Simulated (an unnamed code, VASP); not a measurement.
Cu16HO: VASP beside the unnamed code

```
Cu O H
1.0
     5.10531    0.00000    0.00000
     0.00000    5.10531    0.00000
     0.00000    0.00000   21.91500
Cu O H
16 1 1
Direct
  0.25000 0.25000 0.11408
  0.75000 0.25000 0.11408
  0.25000 0.75000 0.11408
  0.75000 0.75000 0.11408
  0.00000 0.00000 0.19644
  0.50000 0.00000 0.19644
  0.00000 0.50000 0.19644
  0.50000 0.50000 0.19644
  0.25003 0.24757 0.27729
  0.74997 0.24333 0.27802
  0.25002 0.75213 0.27720
  0.74995 0.75757 0.27833
  0.99305 0.00155 0.36164
  0.50705 0.00183 0.36168
  0.99706 0.49988 0.35404
  0.50288 0.50006 0.35406
  0.25005 0.98247 0.42799
  0.24963 0.14093 0.45268
```

Alike in both runs: task single point; functional PBE; dispersion D3(BJ); k mesh 2 × 2 × 1; occupations methfessel-paxton of order 1, width 0.1 eV; no spin polarisation.

|  | VASP | unnamed code |
| --- | --- | --- |
| version | VASP 6.6.1 | unnamed code |
| potentials or method | VASP PAW PBE potentials, release 64 (Cu, O, H) | scalar-relativistic, plane waves, PAW |
| plane-wave cutoff (eV) | 520 | 420 |
| valence electrons in the cell | 183 | 311 |

```tsv
	VASP	unnamed code	unnamed code less VASP
rms of the force components (eV/Å)	0.119	0.120	+0.0006
```

Atom by atom the forces differ by 0.022 eV/Å (rms over components). VASP's potentials hold 183 valence electrons a cell and the unnamed code's 311, so a difference there can come from the potentials and not from the codes.

The k mesh is coarse, so the values compare programs but aren't converged.

How long it took:

|  | VASP | unnamed code |
| --- | --- | --- |
| wall time | not given | 7.6 s |
| run on | 1 core | 4 threads |
| processor | virtual AMD Turin | Intel Xeon Platinum 8259CL (Skylake/Cascade Lake) |
| launch command | `mpirun -np 1 vasp_std > vasp.out` | `dft run input.yaml --threads 4 --pin off --max-ram 8192MiB --backend cpu --events-out ev --progress --plain --runs-dir out` |

Each run was timed once on a shared host, so it is rough. A time includes anything else that the run computed. The unnamed code was a development build. These times show the scale of the cost.
